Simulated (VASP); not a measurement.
Input of a VASP 6.6.1 run:

Contents of INCAR:

```
PREC = Accurate ; ENCUT = 500
EDIFF = 1E-6 ; ISMEAR = 1
SIGMA = 0.0351 ; LREAL = F
LASPH = T ; NELM = 120
ALGO = Normal ; ISIF = 2
LWAVE = F ; LCHARG = F
GGA = PE ; NBANDS = 26
GGA_COMPAT = F
```

The input KPOINTS:

```
Automatic mesh
0
Gamma
  8 7 4
```

The input POSCAR:

```
Te2RuPt
1.0
    3.0448800000      0.0000000000      0.0000000000
    0.0000000000      3.9524880000      0.0000000000
    0.0000000000      0.0000000000      6.7094710000
Te Ru Pt
2 1 1
Direct
    0.5000000000      0.5000000000      0.7790000000
    0.0000000000      0.0000000000      0.2200000000
    0.5000000000      0.0000000000      0.5390000000
    0.0000000000      0.5000000000      0.4620000000
```

Potentials or basis: VASP PAW PBE potentials, release 64 (Te, Ru_pv, Pt).

Run with:

```sh
$ cat potpaw_PBE.64/Te/POTCAR potpaw_PBE.64/Ru_pv/POTCAR potpaw_PBE.64/Pt/POTCAR > POTCAR
$ mpirun -np 1 vasp_std > vasp.out
```

Question: Estimate the band gap on the k mesh.

Answer: Zero (bands 18 and 19 overlap by 2.15 eV).

Question: What does it give for the pressure?

Answer: 32.4 GPa.

Forces in eV/Å, atoms in the order of the input:
```
Te   0.000  0.000  3.348
Te   0.000  0.000 -2.158
Ru   0.000  0.000  1.096
Pt   0.000  0.000 -2.286
```

Caveat: the cell stands under pressure; spin-orbit coupling is left out, which moves the levels of the heavy elements; this functional lacks dispersion, which binds the layers, so the pressure and a relaxed spacing across them are unreliable; forces of over 1 eV/Å act on the atoms, so gaps and moduli don't describe the material at rest.

The PBE single point behind this (4 atoms in its input) took 1.8 min (wall time) on one MPI rank of AMD EPYC 7R43 (Zen 3). The host was shared with other jobs.
